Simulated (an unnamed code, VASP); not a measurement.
**BeSe3 in VASP and in the unnamed code**

```xyz
8
Lattice="3.7000 0.0000 0.0000 0.0000 3.7000 0.0000 0.0000 0.0000 12.8000" Properties=species:S:1:pos:R:3 pbc="T T T"
Be    1.8500    1.8500    0.0000
Be    0.0000    0.0000    0.0000
Se    1.8500    0.0000   11.4560
Se    0.0000    1.8500    1.3440
Se    0.0000    1.8500    5.0560
Se    1.8500    0.0000    5.0560
Se    1.8500    0.0000    7.7440
Se    0.0000    1.8500    7.7440
```

Alike in both runs: task relaxation of cell and atoms; functional PBE; k mesh 4 × 4 × 2; occupations gaussian, width 0.2 eV; no spin polarisation.

|  | VASP | unnamed code |
| --- | --- | --- |
| version | VASP 6.6.1 | unnamed code |
| potentials or method | VASP PAW PBE potentials, release 64 (Be, Se), cutoff 600 eV | scalar-relativistic, plane waves, PAW |
| valence electrons in the cell | 40 | 100 |

The unnamed code gave:

```
gap on the k mesh at the Fermi level, each at its own relaxed structure (eV)  : none
relaxed volume (Å³/atom)                                                      : 25.47
relaxed length of the cell vector where the two differ most in proportion (Å) : 14.741
```

Which values does VASP return?

gap on the k mesh at the Fermi level, each at its own relaxed structure (eV): none; relaxed volume (Å³/atom): 25.30; relaxed length of the cell vector where the two differ most in proportion (Å): 14.552.

A gap of «none» marks a metal or a gap that the smearing closes. VASP's potentials hold 40 valence electrons a cell and the unnamed code's 100, so a difference there can come from the potentials and not from the codes.

The k mesh is coarse, so the values compare programs but aren't converged. Noted on VASP's run: the volume moved by over 15 %.

How long it took:

|  | VASP | unnamed code |
| --- | --- | --- |
| wall time | not given | 29 s |
| run on | 1 core | 1 thread |
| processor | Intel Xeon 6975P-C (Granite Rapids) | Intel Xeon 6975P-C (Granite Rapids) |
| launch command | `mpirun -np 1 vasp_std > vasp.out` | `dft run input.yaml --threads 1 --pin off --max-ram 2560MiB --backend cpu --events-out ev --progress --plain --runs-dir out` |

Each run was timed once on a shared host, so it is rough. The unnamed code's time covers its whole relaxation, of 7 steps. The unnamed code was a development build. These times show the scale of the cost.
